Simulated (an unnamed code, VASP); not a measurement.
## Two plane-wave programs on TaS2

The input INCAR:

```
SYSTEM = TaS2
ALGO = Normal
DIPOL = 0.5 0.5 0.638
EDIFF = 1E-6
ENCUT = 400
GGA = PS
GGA_COMPAT = .False.
IDIPOL = 3
ISIF = 2
ISMEAR = 0
IVDW = 13
LASPH = .True.
LCHARG = .False.
LDIPOL = .True.
LREAL = .False.
LWAVE = .False.
NBANDS = 18
NELM = 120
NELMDL = -8
PREC = Accurate
SIGMA = 0.04
```

Contents of KPOINTS:

```
k-points
0
Gamma
  12 12 1
  0 0 0
```

Contents of POSCAR:

```
TaS2
1.0
    3.2678453115      0.0000000000      0.0000000000
   -1.6339226558      2.8300370554      0.0000000000
    0.0000000000      0.0000000000     24.6800000000
S Ta
2 1
Direct
    0.6666666667      0.3333333333      0.5747766844
    0.6666666667      0.3333333333      0.7016073348
    0.3333333333      0.6666666667      0.6380589707
```

Input for the unnamed code:

```yaml
crystal:
  lattice:
    - [3.2678453115, 0.0, 0.0]
    - [-1.6339226558, 2.8300370554, 0.0]
    - [0.0, 0.0, 24.68]
  atoms:
    - { symbol: S, position: [0.6666666667, 0.3333333333, 0.5747766844] }
    - { symbol: Ta, position: [0.3333333333, 0.6666666667, 0.6380589707] }
    - { symbol: S, position: [0.6666666667, 0.3333333333, 0.7016073348] }
basis:
  ecutwfc: 420
kpoints:
  mp_grid: { grid: [12, 12, 1] }
hamiltonian:
  xc: pbesol
  dispersion: d4
  pseudopotentials: { kind: paw, paw: { folder: soft_1 } }
scf:
  occupations: { method: gaussian, width: 0.04 }
  n_extra_bands: 7
  max_iter: 160
output:
  forces: true
  eigenvalues: true
  write_density: true
  write_potential: true
  elf: true
  volumetric_format: npy
efield:
  axis: 3
  dipole_correction: true
```

Alike in both runs: task single point; functional PBEsol; dispersion D4; k mesh 12 × 12 × 1; occupations gaussian, width 0.04 eV; no spin polarisation.

|  | VASP | unnamed code |
| --- | --- | --- |
| version | VASP 6.6.1 | unnamed code |
| potentials or method | VASP PAW PBE potentials, release 64 (S, Ta_pv), cutoff 400 eV | scalar-relativistic, plane waves, PAW |
| valence electrons in the cell | 23 | 25 |

The unnamed code gave:

- gap on the k mesh at the Fermi level (eV): none
- rms of the force components (eV/Å): 0.033

Problem. Which values does VASP return?

Solution. gap on the k mesh at the Fermi level (eV): none; rms of the force components (eV/Å): 0.035.

VASP's potentials were made for PBE, not for PBEsol, and the unnamed code warns of the same on its side. A gap of «none» marks a metal or a gap that the smearing closes. VASP's potentials hold 23 valence electrons a cell and the unnamed code's 25, so a difference there can come from the potentials and not from the codes.

Neither program's run includes spin-orbit coupling.

How long it took:

- unnamed code: 3.8 s of wall time on 2 threads of an Intel Xeon 6975P-C (Granite Rapids), started by `dft run input.yaml --threads 2 --pin off --max-ram 5120MiB --backend cpu --events-out ev --progress --plain --runs-dir out`.

Each run was timed once on a host shared with other jobs, which can slow it. A time includes anything else that the run computed. The unnamed code was a development build.
